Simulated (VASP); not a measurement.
## SiI: single point with r2SCAN

SiI:

```
Si I
1.0
     4.02518    0.00000    0.00000
     0.00000    4.02518    0.00000
     0.00000    0.00000    4.02518
Si I
1 1
Direct
  0.50000 0.50000 0.50000
  0.00000 0.00000 0.00000
```

```
Program                : VASP 6.6.1
Task                   : single point
Functional             : r2SCAN
Potentials or basis    : VASP PAW PBE potentials, release 64 (Si, I)
Cutoff                 : 550 eV
k mesh                 : 8 × 8 × 8
Occupations            : fermi-dirac, width 0.1 eV
Spin                   : no spin polarisation
Dipole correction      : no
Further INCAR settings : ALGO = Normal; EDIFF = 1e-06; NBANDS = 12
```

* Pressure: -5.4 GPa
* Band gap on the k mesh: zero (an odd number of electrons rules out a gap without spin polarisation)

Levels at points of the mesh, in eV from the Fermi level:
| k point | band 2 | band 3 | band 4 | band 5 | band 6 | band 7 | band 8 | band 9 |
| --- | --- | --- | --- | --- | --- | --- | --- | --- |
| (0.00, 0.00, 0.00) | -7.26 | -3.12 | -3.12 | -3.12 | 2.41 | 2.41 | 2.41 | 3.65 |
| (0.50, 0.00, 0.00) | -8.59 | -2.40 | -2.30 | -2.30 | -0.98 | 0.75 | 0.75 | 5.90 |
| (0.50, 0.50, 0.00) | -7.34 | -5.29 | -5.29 | -1.90 | 1.38 | 1.66 | 1.66 | 5.31 |
| (0.50, 0.50, 0.50) | -6.71 | -4.11 | -4.11 | -4.11 | -1.58 | -1.58 | -1.58 | 10.93 |

It took 64 s on 1 thread of Intel(R) Xeon(R) Processor (Emerald Rapids) (shared host), peak memory 0.2 GiB.

Caveat: the cell stands under tension; the PAW data sets were made with another functional, which shifts forces and pressure a little; spin-orbit coupling is left out, which moves the levels of the heavy elements; an odd number of electrons without spin polarisation forces a metal; a magnetic or distorted state may lie lower.
